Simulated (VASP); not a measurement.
Crystal: Mg3ZrN3.

```
CELL_PARAMETERS angstrom
4.78599 0.00000 0.00000
0.00000 4.78599 0.00000
0.00000 0.00000 4.78599
ATOMIC_POSITIONS crystal
Mg 0.00000 0.50000 0.50000
Mg 0.50000 0.00000 0.50000
Mg 0.50000 0.50000 0.00000
Zr 0.00000 0.00000 0.00000
N 0.50000 0.00000 0.00000
N 0.00000 0.50000 0.00000
N 0.00000 0.00000 0.50000
```

The cell was generated, and may not be a known phase.

```yaml
Program: VASP 6.6.1
Task: relaxation of cell and atoms
Functional: PBE
Potentials_or_basis: VASP PAW PBE potentials, release 64 (Mg, Zr_sv, N)
Cutoff: 600 eV
k_mesh: 3 × 3 × 3
Occupations: gaussian, width 0.15 eV
Spin: no spin polarisation
```

At the start: pressure -20.2 GPa; volume 15.66 Å³/atom.

Question: How do energy, volume and symmetry change on relaxing?

Answer: Over 3 steps the energy falls by 224.4 meV/atom and the volume is 12.71 Å³/atom (-18.9 %); space group Pm-3m (No. 221, to 0.1 Å) before and after.

The path:
| step | energy change (eV) | largest force (eV/Å) | pressure (GPa) | volume (Å³) |
| --- | --- | --- | --- | --- |
| 1 | 0.0000 | 0.0000 | -20.22 | 109.63 |
| 2 | -1.2025 | 0.0000 | 16.50 | 81.16 |
| 3 | -1.5706 | 0.0000 | -0.10 | 88.95 |

Final structure:
```xyz
7
Lattice="4.4639 0.0000 0.0000 0.0000 4.4639 0.0000 0.0000 0.0000 4.4639" Properties=species:S:1:pos:R:3 pbc="T T T"
Mg    0.0000    2.2320    2.2320
Mg    2.2320    0.0000    2.2320
Mg    2.2320    2.2320    0.0000
Zr    0.0000    0.0000    0.0000
N     2.2320    0.0000    0.0000
N     0.0000    2.2320    0.0000
N     0.0000    0.0000    2.2320
```

Caveat: the k points lie up to 0.47 Å⁻¹ apart in the final cell, too coarse for converged energies and pressures of a metal; the volume moved by over 15 % at a fixed basis, so the end points are rough; an odd number of electrons without spin polarisation forces a metal; a magnetic or distorted state may lie lower.

The PBE cell relaxation behind this (7 atoms in its input) took 54 s (wall time) on one MPI rank of Intel Xeon 8481C. Command: `mpirun -np 1 vasp_std > vasp.out`. The host was shared with other jobs.
